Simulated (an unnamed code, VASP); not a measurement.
# TaN: VASP beside the unnamed code

File INCAR:

```
SYSTEM = TaN
PREC = Accurate ; ENCUT = 600
EDIFF = 1E-6 ; ISMEAR = -1
SIGMA = 0.08 ; LREAL = .FALSE.
LASPH = .TRUE. ; NELM = 60
ALGO = Normal ; ISIF = 3
LWAVE = .FALSE. ; LCHARG = .FALSE.
GGA = PE ; IBRION = 2
NSW = 60 ; EDIFFG = -0.005
```

The input KPOINTS:

```
Automatic mesh
0
G
  11 11 6
  0 0 0
```

Contents of POSCAR:

```
TaN
1.0
    3.5122882138      0.0000000000      0.0000000000
   -1.7561441069      3.0417308186      0.0000000000
    0.0000000000      0.0000000000      5.4440467314
Ta N
2 2
Direct
    0.0000000000      0.0000000000      0.0000000000
    0.0000000000      0.0000000000      0.5000000000
    0.3333333333      0.6666666667      0.2500000000
    0.6666666667      0.3333333333      0.7500000000
```

Input for the unnamed code:

```yaml
crystal:
  lattice:
    - [3.5122882138, 0.0, 0.0]
    - [-1.7561441069, 3.0417308186, 0.0]
    - [0.0, 0.0, 5.4440467314]
  atoms:
    - { symbol: Ta, position: [0.0, 0.0, 0.0] }
    - { symbol: Ta, position: [0.0, 0.0, 0.5] }
    - { symbol: "N", position: [0.3333333333, 0.6666666667, 0.25] }
    - { symbol: "N", position: [0.6666666667, 0.3333333333, 0.75] }
kpoints:
  mp_grid: { grid: [11, 11, 6] }
scf:
  occupations: { method: fermi_dirac, width: 0.08 }
hamiltonian:
  xc: pbe
  pseudopotentials: { kind: paw }
output:
  forces: true
  stress: true
relax:
  f_tol: 0.005
  max_steps: 40
  cell: {}
```

Alike in both runs: task relaxation of cell and atoms; functional PBE; k mesh 11 × 11 × 6; occupations fermi-dirac, width 0.08 eV; no spin polarisation.

```csv
,VASP,unnamed code
version,VASP 6.6.1,unnamed code
potentials or method,"VASP PAW PBE potentials, release 64 (Ta_pv, N)","PAW with the unnamed code's default frozen-core files, scalar-relativistic"
plane-wave cutoff (eV),600,420
valence electrons in the cell,32,36
```

The unnamed code gave:

- relaxed volume (Å³/atom): 10.90
- relaxed cell length with the largest relative difference (Å): 2.917

**Question.** What did VASP give for the same quantities?

**Answer.** Relaxed volume (Å³/atom): 10.92; relaxed cell length with the largest relative difference (Å): 2.920.

VASP's potentials hold 32 valence electrons a cell and the unnamed code's 36, so a difference there can come from the potentials and not from the codes.

Spin-orbit coupling is off throughout. Noted on VASP's run: the volume moved by over 15 %.

Time and hardware:

- unnamed code: 20 s of wall time on 1 thread of an Intel Xeon 6975P-C (Granite Rapids), started by `dft run input.yaml --threads 1 --pin off --max-ram 3072MiB --backend cpu --events-out ev --progress --plain --runs-dir out`.

Each time is that of a single run on a host shared with other jobs, which can slow it. The unnamed code's time covers its whole relaxation, of 11 steps. The unnamed code was a development build.
